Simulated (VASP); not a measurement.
# MgSnO2 (P1) in VASP: single point with PBE

Aim: the single point of MgSnO2 with PBE.

Program: VASP 6.6.1. These are calculated values, not measurements. Logs are shortened: lines on timing, memory, paths and dates and some standing lists are left out, and cuts for length are marked.

### 1 The cell of the first run

The typed cell holds 8 atoms: a = 5.502 Å, b = 5.034 Å, c = 5.823 Å, α = 98.66°, β = 95.03°, γ = 69.09°.

### 2 Single point, PBE

Input file INCAR:

```
PREC = Accurate ; ENCUT = 840
EDIFF = 1E-6 ; ISMEAR = 0
SIGMA = 0.2 ; LREAL = F
LASPH = T ; NELM = 120
ALGO = Normal ; ISIF = 2
LWAVE = F ; LCHARG = F
GGA = PE ; NBANDS = 46
GGA_COMPAT = F
```

Input file KPOINTS:

```
regular mesh
0
Gamma
  4 4 4
```

Input file POSCAR:

```
MgSnO2
1.0
    5.4154407950      0.9543663170     -0.1896442861
    0.9445415493      4.9331188971     -0.3429049898
   -0.2367955107     -0.4459871495      5.8011106894
Mg Sn O
2 2 4
Direct
    0.2777701854      0.7580984920      0.0141177161
    0.4618551636      0.5774643828      0.4661478960
    0.0238237250      0.2771290042      0.5669852661
    0.6191599021      0.0823875847     -0.0936658422
    0.2323062288     -0.0695584973      0.3544697822
   -0.0001242329      0.0456254095      0.8373691683
    0.5350224568      0.4207584671      0.1502560664
    0.3501865713      0.4080951570      0.7043199471
```

Potentials or basis: VASP PAW PBE potentials, release 64 (Mg_sv, Sn_d, O).

Command:

```
$ cat potpaw_PBE.64/Mg_sv/POTCAR potpaw_PBE.64/Sn_d/POTCAR potpaw_PBE.64/O/POTCAR > POTCAR
$ mpirun -np 1 vasp_std > vasp.out
```

OUTCAR:

```text
PREC = Accurate
   ENCUT = 840
   EDIFF = 1E-6
   ISMEAR = 0
   LREAL = F
   LASPH = T
   NELM = 120
   ISIF = 2
   GGA = PE

 ion  position               nearest neighbor table
   1  0.278  0.758  0.014-   7 2.00   6 2.02   5 2.04
   2  0.462  0.577  0.466-   7 1.91   5 1.94   8 1.98   3 2.97
   3  0.024  0.277  0.567-   5 2.02   6 2.13   8 2.18   2 2.97   4 3.57   4 3.57
   4  0.619  0.082  0.906-   7 1.99   6 2.11   8 2.19   3 3.57   3 3.57
   5  0.232  0.930  0.354-   2 1.94   3 2.02   1 2.04
   6  1.000  0.046  0.837-   1 2.02   4 2.11   3 2.13
   7  0.535  0.421  0.150-   2 1.91   4 1.99   1 2.00
   8  0.350  0.408  0.704-   2 1.98   3 2.18   4 2.19

  LATTYP: Found a triclinic cell.
 ALAT       =     5.0344219751
 B/A-ratio  =     1.7247374811
 C/A-ratio  =     1.6966578503
 COS(alpha) =     0.0309130793
 COS(beta)  =     0.4620725145
 COS(gamma) =     0.8059982950

  Lattice vectors:

 A1 = (   0.9445415493,   4.9331188971,  -0.3429049898)
 A2 = (   6.3599823443,   5.8874852141,  -0.5325492759)
 A3 = (  -4.2341037350,   4.4247397296,  -5.9543713931)

Analysis of symmetry for initial positions (statically):
=====================================================================
 Subroutine PRICEL returns:
 Original cell was already a primitive cell.

 Routine SETGRP: Setting up the symmetry group for a
 triclinic supercell.

 Subroutine GETGRP returns: Found  1 space group operations
 (whereof  1 operations were pure point group operations)
 out of a pool of  2 trial point group operations.

The static configuration has the point symmetry C_1 .

Analysis of symmetry for dynamics (positions and initial velocities):
=====================================================================
 Subroutine PRICEL returns:
 Original cell was already a primitive cell.

 Routine SETGRP: Setting up the symmetry group for a
 triclinic supercell.

 Subroutine GETGRP returns: Found  1 space group operations
 (whereof  1 operations were pure point group operations)
 out of a pool of  2 trial point group operations.

The dynamic configuration has the point symmetry C_1 .

 Subroutine INISYM returns: Found  1 space group operations
 (whereof  1 operations are pure point group operations),
 and found     1 'primitive' translations

----------------------------------------------------------------------------------------

                                     Primitive cell

  volume of cell :     148.8551

  direct lattice vectors                    reciprocal lattice vectors
     5.415440795  0.954366317 -0.189644286     0.191223844 -0.036264750  0.005017545
     0.944541549  4.933118897 -0.342904990    -0.036624926  0.210746371  0.014707107
    -0.236795511 -0.445987150  5.801110689     0.004086397  0.011271735  0.173414152

  length of vectors
     5.502161305  5.034421975  5.823045756     0.194696857  0.214410161  0.173828130

  position of ions in fractional coordinates (direct lattice)
     0.277770185  0.758098492  0.014117716
     0.461855164  0.577464383  0.466147896
     0.023823725  0.277129004  0.566985266
     0.619159902  0.082387585  0.906334158
     0.232306229  0.930441503  0.354469782
     0.999875767  0.045625409  0.837369168
     0.535022457  0.420758467  0.150256066
     0.350186571  0.408095157  0.704319947

  ion indices of the primitive-cell ions
   primitive index   ion index
                 1           1
                 2           2
                 3           3
                 4           4
                 5           5
                 6           6
                 7           7
                 8           8

----------------------------------------------------------------------------------------

 KPOINTS: regular mesh

Automatic generation of k-mesh.
 Grid dimensions read from file:
 generate k-points for:    4    4    4

 Generating k-lattice:

  Cartesian coordinates                     Fractional coordinates (reciprocal lattice)
     0.047805961 -0.009066188  0.001254386     0.250000000 -0.000000000  0.000000000
    -0.009156232  0.052686593  0.003676777    -0.000000000  0.250000000  0.000000000
     0.001021599  0.002817934  0.043353538     0.000000000  0.000000000  0.250000000

  Length of vectors
     0.048674214  0.053602540  0.043457032

  Shift w.r.t. Gamma in fractional coordinates (k-lattice)
     0.000000000  0.000000000  0.000000000

 Subroutine IBZKPT returns following result:
 ===========================================

 Found     36 irreducible k-points:

 Following reciprocal coordinates:
            Coordinates               Weight
  0.000000  0.000000  0.000000      1.000000
  0.250000  0.000000  0.000000      2.000000
  0.500000  0.000000  0.000000      1.000000
  0.000000  0.250000  0.000000      2.000000
  0.250000  0.250000  0.000000      2.000000
  0.500000  0.250000  0.000000      2.000000
[... 16 lines left out ...]
 -0.000000 -0.250000  0.250000      2.000000
  0.250000 -0.250000  0.250000      2.000000
 [... further k-points ...]
   k-points           NKPTS =     36   k-points in BZ     NKDIM =     36   number of bands    NBANDS=     46
   number of dos      NEDOS =    301   number of ions     NIONS =      8
   total plane-waves  NPLWV = 145152
   dimension x,y,z NGX =    54 NGY =   48 NGZ =   56
   dimension x,y,z NGXF=   108 NGYF=   96 NGZF=  112
   ions per type =               2   2   4
   NGX,Y,Z   is equivalent  to a cutoff of  16.32, 15.85, 15.99 a.u.
   NGXF,Y,Z  is equivalent  to a cutoff of  32.63, 31.70, 31.98 a.u.
 SYSTEM =  unknown system
   PREC   = accura    normal or accurate (medium, high low for compatibility)
   ISTART =      0    job   : 0-new  1-cont  2-samecut
   ICHARG =      2    charge: 1-file 2-atom 10-const
   ISPIN  =      1    spin polarized calculation?
   LNONCOLLINEAR =      F non collinear calculations
   LSORBIT =      F    spin-orbit coupling
   LASPH  =      T    aspherical Exc in radial PAW
   ENCUT  =  840.0 eV  61.74 Ry    7.86 a.u.  13.00 11.90 13.76*2*pi/ulx,y,z
   NELM   =    120;   NELMIN=  2; NELMDL= -5     # of ELM steps
   EDIFF  = 0.1E-05   stopping-criterion for ELM
   LREAL  =      F    real-space projection
   EDIFFG = 0.1E-04   stopping-criterion for IOM
   NSW    =      0    number of steps for IOM
   IBRION =     -1    ionic relax: 0-MD 1-quasi-New 2-CG
   NFREE  =      0    steps in history (QN), initial steepest desc. (CG)
   ISIF   =      2    stress and relaxation
   ISYM   =      2    0-nonsym 1-usesym 2-fastsym
   POTIM  = 0.5000    time-step for ionic-motion
   TEBEG  =    0.0;   TEEND  =   0.0 temperature during run
   PSTRESS=    0.0 pullay stress
   NELECT =      72.0000    total number of electrons
   NUPDOWN=      -1.0000    fix difference up-down
   EMIN   =  10.00;   EMAX   =-10.00  energy-range for DOS
   EFERMI =   0.00;   METHOD = LEGACY
   ISMEAR =     0;   SIGMA  =   0.20  broadening in eV -4-tet -1-fermi 0-gaus
   EFERMI_NEDOS =   21; number of points for ismear=-14 and -15
   IALGO  =     38    algorithm
   IMIX   =      4    mixing-type and parameters
     AMIX     =   0.40;   BMIX     =  1.00
     AMIX_MAG =   1.60;   BMIX_MAG =  1.00
  volume/ion in A,a.u.               =      18.61       125.57
  Fermi-wavevector in a.u.,A,eV,Ry     =   1.285083  2.428454 22.469177  1.651438
  Thomas-Fermi vector in A             =   2.417238
   LORBIT       =      0    0 simple, 1 ext, 2 COOP (PROOUT), +10 PAW based schemes
   GGA     = PE    functional components
   LHFCALC =     F    Hartree Fock is set to
   AEXX    =    0.0000 exact exchange contribution
   IVDW    =     0    specifies the selected vdW correction
   LEPSILON=     F    determine dielectric tensor
   LRPA    =     F    only Hartree local field effects (RPA)
 non-spin polarized calculation
 Gauss-broadening in eV      SIGMA  =   0.20
  energy-cutoff  :      840.00
  volume of cell :      148.86
 maximum number of plane-waves:      8252
 NGX is ok and might be reduce to    54
   NGX = 25   NGY = 23   NGZ = 27

 number of electron      72.0000002 magnetization

 Free energy of the ion-electron system (eV)
  ---------------------------------------------------
  ext. energy  EPLUGINS =         0.00000000
  ---------------------------------------------------
  free energy    TOTEN  =       -44.41324406 eV

  energy without entropy =      -44.41324406  energy(sigma->0) =      -44.41324406

 E-fermi :   3.4494     XC(G=0):  -8.7896

 val. band max:        2.4817406397   @ k =   0.5000   0.5000   0.5000
 cond. band min:       4.7713663114   @ k =   0.5000   0.2500   0.0000
 fundamental gap:      2.2896256717
 Fermi energy:         3.4493832382

 k-point     1 :       0.0000    0.0000    0.0000
  band No.  band energies     occupation
      1     -71.5627      2.00000
      2     -71.3606      2.00000
      3     -38.4321      2.00000
      4     -38.2927      2.00000
      5     -38.2531      2.00000
      6     -38.1946      2.00000
[... 38 lines left out ...]
     45      10.4114      0.00000
     46      10.6332      0.00000

 k-point     2 :       0.2500    0.0000    0.0000
  band No.  band energies     occupation
      1     -71.5627      2.00000
      2     -71.3606      2.00000
      3     -38.4321      2.00000
      4     -38.2927      2.00000
      5     -38.2531      2.00000
      6     -38.1947      2.00000
[... 38 lines left out ...]
     45      10.3407      0.00000
     46      10.8755      0.00000

 k-point     3 :       0.5000    0.0000    0.0000
  band No.  band energies     occupation
      1     -71.5627      2.00000
      2     -71.3606      2.00000
      3     -38.4321      2.00000
      4     -38.2927      2.00000
      5     -38.2531      2.00000
      6     -38.1947      2.00000
[... 1018 lines left out ...]
     45      10.1583      0.00000
     46      10.9241      0.00000

 k-point    24 :       0.2500   -0.2500    0.2500
  band No.  band energies     occupation
      1     -71.5627      2.00000
      2     -71.3606      2.00000
      3     -38.4321      2.00000
      4     -38.2925      2.00000
      5     -38.2530      2.00000
      6     -38.1947      2.00000
[... 38 lines left out ...]
     45      10.6009      0.00000
     46      11.2093      0.00000

 [... further k-points ...]

------------------------ aborting loop because EDIFF is reached ----------------------------------------

  FORCE on cell =-STRESS in cart. coord.  units (eV):
  Direction    XX          YY          ZZ          XY          YZ          ZX
  --------------------------------------------------------------------------------------
  -------------------------------------------------------------------------------------
  Total        0.0977238      0.2173072      0.1892896     -0.0319753      0.0037977     -0.0323550
  in kB        1.0518344      2.3389503      2.0373875     -0.3441606      0.0408762     -0.3482474
  external PRESSURE =       1.8093907 kB  Pullay stress =       0.0000000 kB

 VOLUME and BASIS-vectors are now :
 -----------------------------------------------------------------------------
  energy-cutoff  :      840.00
  volume of cell :      148.86
      direct lattice vectors                 reciprocal lattice vectors
     5.415440795  0.954366317 -0.189644286     0.191223844 -0.036264750  0.005017545
     0.944541549  4.933118897 -0.342904990    -0.036624926  0.210746371  0.014707107
    -0.236795511 -0.445987150  5.801110689     0.004086397  0.011271735  0.173414152

 POSITION                                       TOTAL-FORCE (eV/Angst)
 -----------------------------------------------------------------------------------
      2.21696      3.99859     -0.23073        -0.003517      0.005168     -0.011206
      2.93621      3.08158      2.41857         0.026734      0.000193      0.008315
      0.25652      1.13698      3.18960        -0.051586      0.050686     -0.016884
      3.21623      0.59312      5.11207        -0.022863     -0.075186     -0.010347
      2.05294      4.65359      1.69321         0.007833     -0.006243     -0.012916
      5.25958      0.80587      4.65241         0.023766      0.002185      0.004120
      3.25923      2.51925      0.62591         0.014264      0.015832      0.025857
      2.11510      2.03327      3.87949         0.005369      0.007363      0.013062
 -----------------------------------------------------------------------------------
    total drift:                                0.001196      0.000246     -0.000318

  FREE ENERGIE OF THE ION-ELECTRON SYSTEM (eV)
  ---------------------------------------------------
  free  energy   TOTEN  =       -44.4132440557 eV

  energy  without entropy=      -44.4132440557  energy(sigma->0) =      -44.41324406
```

Wall time 9.8 min (1 thread of Intel Xeon Platinum 8375C at 2.90GHz (Ice Lake), shared host); peak memory 0.64 GiB.

Results:

- Free energy: -44.4132 eV
- Pressure: 0.2 GPa
- Largest force: 0.079 eV/Å
- Band gap on the k mesh: 2.29 eV (least direct gap 2.33 eV)

Forces in eV/Å, atoms in the order of the input:
```
Mg  -0.004  0.005 -0.011
Mg   0.027  0.000  0.008
Sn  -0.052  0.051 -0.017
Sn  -0.023 -0.075 -0.010
O    0.008 -0.006 -0.013
O    0.024  0.002  0.004
O    0.014  0.016  0.026
O    0.005  0.007  0.013
```

Caveat: spin-orbit coupling is left out, which moves the levels of the heavy elements.
